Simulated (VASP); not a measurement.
Set up this calculation in VASP 6.6.1, as the native input.

```yaml
Task: single point
Functional: PBE
Potentials_or_basis: VASP PAW PBE potentials, release 64 (Ba_sv, Pt, Pb_d, Se)
Cutoff: 500 eV
k_mesh: 2 × 2 × 2
Occupations: gaussian, width 0.15 eV
Spin: no spin polarisation
Dipole_correction: no
Further_INCAR_settings: ALGO = Normal; EDIFF = 1e-06; NBANDS = 35
```

The structure of BaPtPbSe3 lies in POSCAR:

```
BaPtPbSe3
1.0
    5.3936260302      0.0000000000      0.0000000000
    0.0000000000      5.3936260302      0.0000000000
    0.0000000000      0.0000000000      6.2347604712
Ba Pt Pb Se
1 1 1 3
Direct
    0.0000000000      0.0000000000      0.0000000000
    0.5000000000      0.5000000000      0.0000000000
    0.5000000000      0.5000000000      0.5000000000
    0.0000000000      0.5000000000      0.1644901198
    0.5000000000      0.0000000000      0.8355098802
    0.0000000000      0.0000000000      0.5000000000
```

The cell was generated, and may not be a known phase.

One way to write it, as run:

INCAR

```
  PREC = Accurate
  ENCUT = 500
  EDIFF = 1E-6
  ISMEAR = 0
  SIGMA = 0.15
  LREAL = False
  LASPH = True
  NELM = 120
  ALGO = Normal
  ISIF = 2
  LWAVE = False
  LCHARG = True
  GGA = PE
  LELF = True
  LVHAR = True
  NBANDS = 35
  GGA_COMPAT = False
```

KPOINTS

```
regular mesh
0
Gamma
  2 2 2
```

Potentials or basis: VASP PAW PBE potentials, release 64 (Ba_sv, Pt, Pb_d, Se).

The run is started by

```sh
$ cat potpaw_PBE.64/Ba_sv/POTCAR potpaw_PBE.64/Pt/POTCAR potpaw_PBE.64/Pb_d/POTCAR potpaw_PBE.64/Se/POTCAR > POTCAR
$ mpirun -np 1 vasp_std > vasp.out
```

Results of the run:

```
Pressure               : 0.4 GPa
Largest force          : 0.095 eV/Å
Band gap on the k mesh : zero (bands 26 and 27 overlap by 0.48 eV)
```

Caveat: the k points lie up to 0.58 Å⁻¹ apart; spin-orbit coupling is left out, which moves the levels of the heavy elements.

Run time: 100 s on 1 thread of Intel Xeon 8259CL, on a shared host, peak memory 0.25 GiB.
